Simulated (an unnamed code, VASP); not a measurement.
Al: VASP beside the unnamed code

```
Al
1.0
     0.00000    2.02481    2.02481
     2.02481    0.00000    2.02481
     2.02481    2.02481    0.00000
Al
1
Direct
  0.00000 0.00000 0.00000
```

Alike in both runs: task single point; functional RPBE; k mesh 14 × 14 × 14; occupations methfessel-paxton of order 1, width 0.05 eV; no spin polarisation.

```csv
,VASP,unnamed code
version,VASP 6.6.1,unnamed code
potentials or method,"VASP PAW PBE potentials, release 64 (Al), cutoff 500 eV","plane waves, PAW"
valence electrons in the cell,3,3
```

The unnamed code gave:

* pressure (GPa): 0.7

**Question.** What did VASP give for the same quantities?

**Answer.** Pressure (GPa): 0.5.

VASP's potentials were made for PBE, not for RPBE. The functional is the same, so the differences come from potentials, cutoffs and numerics.
